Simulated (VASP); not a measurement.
# AlN (F-43m) in VASP: single point with HSE06

Aim: the single point of AlN with HSE06.

All numbers are computed with VASP 6.6.1; they aren't measurements. Logs are shortened: lines on timing, memory, paths and dates and some standing lists are left out, and cuts for length are marked.

## 1. The cell of the first run

The structure is cubic, space group F-43m (No. 216). Conventional cell: a = 4.342 Å, b = 4.342 Å, c = 4.342 Å, α = 90.00°, β = 90.00°, γ = 90.00°. Al (site symmetry -43m) has 4 N at 1.88 Å within 2.5 Å. N (site symmetry -43m) has 4 Al at 1.88 Å within 2.5 Å.

## 2. Single point, HSE06

File POSCAR:

```
AlN
1.0
    0.0000000000      2.1711439827      2.1711439827
    2.1711439827      0.0000000000      2.1711439827
    2.1711439827      2.1711439827      0.0000000000
Al N
1 1
Direct
    0.0000000000      0.0000000000      0.0000000000
    0.2500000000      0.2500000000      0.2500000000
```

File INCAR.step1:

```
PREC = Accurate ; ENCUT = 520
EDIFF = 1E-5 ; ISMEAR = 0
SIGMA = 0.01 ; LREAL = F
LASPH = T ; NELM = 120
ALGO = Normal ; ISIF = 2
LWAVE = T ; LCHARG = F
NBANDS = 11 ; GGA = PE
GGA_COMPAT = F
```

File INCAR.step2:

```
PREC = Accurate ; ENCUT = 520
EDIFF = 1E-6 ; ISMEAR = 0
SIGMA = 0.01 ; LREAL = F
LASPH = T ; NELM = 120
ALGO = Normal ; ISIF = 2
LWAVE = F ; LCHARG = F
GGA = PE ; LHFCALC = T
HFSCREEN = 0.2079 ; PRECFOCK = Normal
NBANDS = 11 ; ISTART = 1
GGA_COMPAT = F
```

File KPOINTS:

```
Automatic mesh
0
Gamma
  6 6 6
```

Potentials or basis: VASP PAW PBE potentials, release 64 (Al, N).

Run with:

```
> cat potpaw_PBE.64/Al/POTCAR potpaw_PBE.64/N/POTCAR > POTCAR
> cp INCAR.step1 INCAR
> mpirun -np 1 vasp_std > vasp.out
> cp INCAR.step2 INCAR
> mpirun -np 1 vasp_std > vasp.out
```

OUTCAR:

```text
PREC = Accurate
   ENCUT = 520
   EDIFF = 1E-6
   ISMEAR = 0
   LREAL = F
   LASPH = T
   NELM = 120
   ISIF = 2
   GGA = PE
   LHFCALC = T
   HFSCREEN = 0.2079
   PRECFOCK = Normal
   ISTART = 1

 ion  position               nearest neighbor table
   1  0.000  0.000  0.000-   2 1.88   2 1.88   2 1.88   2 1.88
   2  0.250  0.250  0.250-   1 1.88   1 1.88   1 1.88   1 1.88

  LATTYP: Found a face centered cubic cell.
 ALAT       =     4.3422879654

  Lattice vectors:

 A1 = (   0.0000000000,   2.1711439827,   2.1711439827)
 A2 = (   2.1711439827,   0.0000000000,   2.1711439827)
 A3 = (   2.1711439827,   2.1711439827,   0.0000000000)

Analysis of symmetry for initial positions (statically):
=====================================================================
 Subroutine PRICEL returns:
 Original cell was already a primitive cell.

 Routine SETGRP: Setting up the symmetry group for a
 face centered cubic supercell.

 Subroutine GETGRP returns: Found 24 space group operations
 (whereof 24 operations were pure point group operations)
 out of a pool of 48 trial point group operations.

The static configuration has the point symmetry T_d .

Analysis of symmetry for dynamics (positions and initial velocities):
=====================================================================
 Subroutine PRICEL returns:
 Original cell was already a primitive cell.

 Routine SETGRP: Setting up the symmetry group for a
 face centered cubic supercell.

 Subroutine GETGRP returns: Found 24 space group operations
 (whereof 24 operations were pure point group operations)
 out of a pool of 48 trial point group operations.

The dynamic configuration has the point symmetry T_d .

 Subroutine INISYM returns: Found 24 space group operations
 (whereof 24 operations are pure point group operations),
 and found     1 'primitive' translations

----------------------------------------------------------------------------------------

                                     Primitive cell

  volume of cell :      20.4690

  direct lattice vectors                    reciprocal lattice vectors
     0.000000000  2.171143983  2.171143983    -0.230293340  0.230293340  0.230293340
[... 88 lines left out ...]
   NELECT =       8.0000    total number of electrons
   NUPDOWN=      -1.0000    fix difference up-down
   EMIN   =  10.00;   EMAX   =-10.00  energy-range for DOS
   EFERMI =   0.00;   METHOD = LEGACY
   ISMEAR =     0;   SIGMA  =   0.01  broadening in eV -4-tet -1-fermi 0-gaus
   EFERMI_NEDOS =   21; number of points for ismear=-14 and -15
   IALGO  =     38    algorithm
   IMIX   =      1    mixing-type and parameters
     AMIX     =   0.40;   BMIX     =  1.00
     AMIX_MAG =   1.60;   BMIX_MAG =  1.00
  volume/ion in A,a.u.               =      10.23        69.07
  Fermi-wavevector in a.u.,A,eV,Ry     =   1.196941  2.261891 19.492640  1.432669
  Thomas-Fermi vector in A             =   2.332869
   LORBIT       =      0    0 simple, 1 ext, 2 COOP (PROOUT), +10 PAW based schemes
   GGA     = PE    functional components
   LHFCALC =     T    Hartree Fock is set to
   PRECFOCK=normal    Normal, Fast or Accurate (Low or Medium for compatibility)
   ENCUT4O =  -1.0   cutoff for four orbital integrals eV
   NKREDX  =     1    reduce k-point grid by
   NKREDY  =     1    reduce k-point grid by
   NKREDZ  =     1    reduce k-point grid by
   AEXX    =    0.2500 exact exchange contribution
   HFSCREEN=    0.2079 screening length (either q_TF or 0.3 A-1)
   HFSCREENC=   0.2079 screening length for correlation (either q_TF or 0.3 A-1)
   ENCUTFOCK=  -1.0 apply spherical cutoff to Coloumb kernel
   IVDW    =     0    specifies the selected vdW correction
   LEPSILON=     F    determine dielectric tensor
   LRPA    =     F    only Hartree local field effects (RPA)
 non-spin polarized calculation
 Gauss-broadening in eV      SIGMA  =   0.01
  energy-cutoff  :      520.00
  volume of cell :       20.47
 maximum number of plane-waves:       568
  NGX = 18; NGY = 18; NGZ = 18

 number of electron       7.9999999 magnetization

 Free energy of the ion-electron system (eV)
  ---------------------------------------------------
  ext. energy  EPLUGINS =         0.00000000
  ---------------------------------------------------
  free energy    TOTEN  =       -17.39162020 eV

  energy without entropy =      -17.39162020  energy(sigma->0) =      -17.39162020

 E-fermi :   5.2867     XC(G=0):  -9.0739

 val. band max:        5.2070285762   @ k =   0.0000   0.0000   0.0000
 cond. band min:       9.7782628574   @ k =   0.5000   0.5000   0.0000
 fundamental gap:      4.5712342812
 Fermi energy:         5.2866991355

 k-point     1 :       0.0000    0.0000    0.0000
  band No.  band energies     occupation
      1     -11.3767      2.00000
      2       5.2070      2.00000
      3       5.2070      2.00000
      4       5.2070      2.00000
      5      10.9326      0.00000
      6      19.6350      0.00000
      7      19.6350      0.00000
      8      19.6350      0.00000
      9      24.9597      0.00000
     10      24.9597      0.00000
     11      26.3896      0.00000
[... 197 lines left out ...]
 k-point    16 :      -0.3333    0.5000    0.1667
  band No.  band energies     occupation
      1      -8.3931      2.00000
      2       0.4682      2.00000
      3       2.1440      2.00000
      4       2.4952      2.00000
      5      11.8380      0.00000
      6      17.2625      0.00000
      7      20.2079      0.00000
      8      20.4919      0.00000
      9      24.1144      0.00000
     10      27.6916      0.00000
     11      32.4840      0.00000

------------------------ aborting loop because EDIFF is reached ----------------------------------------

  FORCE on cell =-STRESS in cart. coord.  units (eV):
  Direction    XX          YY          ZZ          XY          YZ          ZX
  --------------------------------------------------------------------------------------
  -------------------------------------------------------------------------------------
  Total        0.4249436      0.4249436      0.4249436      0.0000000      0.0000000      0.0000000
  in kB       33.2618178     33.2618178     33.2618178      0.0000000      0.0000000      0.0000000
  external PRESSURE =      33.2618178 kB  Pullay stress =       0.0000000 kB

 VOLUME and BASIS-vectors are now :
 -----------------------------------------------------------------------------
  energy-cutoff  :      520.00
  volume of cell :       20.47
      direct lattice vectors                 reciprocal lattice vectors
     0.000000000  2.171143983  2.171143983    -0.230293340  0.230293340  0.230293340
     2.171143983  0.000000000  2.171143983     0.230293340 -0.230293340  0.230293340
     2.171143983  2.171143983  0.000000000     0.230293340  0.230293340 -0.230293340

 POSITION                                       TOTAL-FORCE (eV/Angst)
 -----------------------------------------------------------------------------------
      0.00000      0.00000      0.00000         0.000000     -0.000000     -0.000000
      1.08557      1.08557      1.08557        -0.000000      0.000000      0.000000
 -----------------------------------------------------------------------------------
    total drift:                                0.000010     -0.000001      0.000001

  FREE ENERGIE OF THE ION-ELECTRON SYSTEM (eV)
  ---------------------------------------------------
  free  energy   TOTEN  =       -17.3916201973 eV

  energy  without entropy=      -17.3916201973  energy(sigma->0) =      -17.39162020
```

Wall time 4.9 min (1 thread of Intel Xeon (Emerald Rapids), shared host); peak memory 0.24 GiB.

What came out:

```yaml
Free_energy: -17.3916 eV
Pressure: 3.3 GPa
Band_gap_on_the_k_mesh: 4.57 eV (least direct gap 5.73 eV)
```

Levels at points of the mesh, in eV from the valence-band top:
```csv
k point,band 2,band 3,band 4,band 5,band 6,band 7
"(0.00, 0.00, 0.00)",0.00,0.00,0.00,5.73,14.43,14.43
"(0.50, 0.00, 0.00)",-6.43,-0.54,-0.54,9.05,11.77,12.88
"(0.50, 0.50, 0.00)",-5.39,-1.97,-1.97,4.57,10.20,16.36
```

Caveat: the cell stands under pressure; the PAW data sets were made with another functional, which shifts forces and pressure a little.
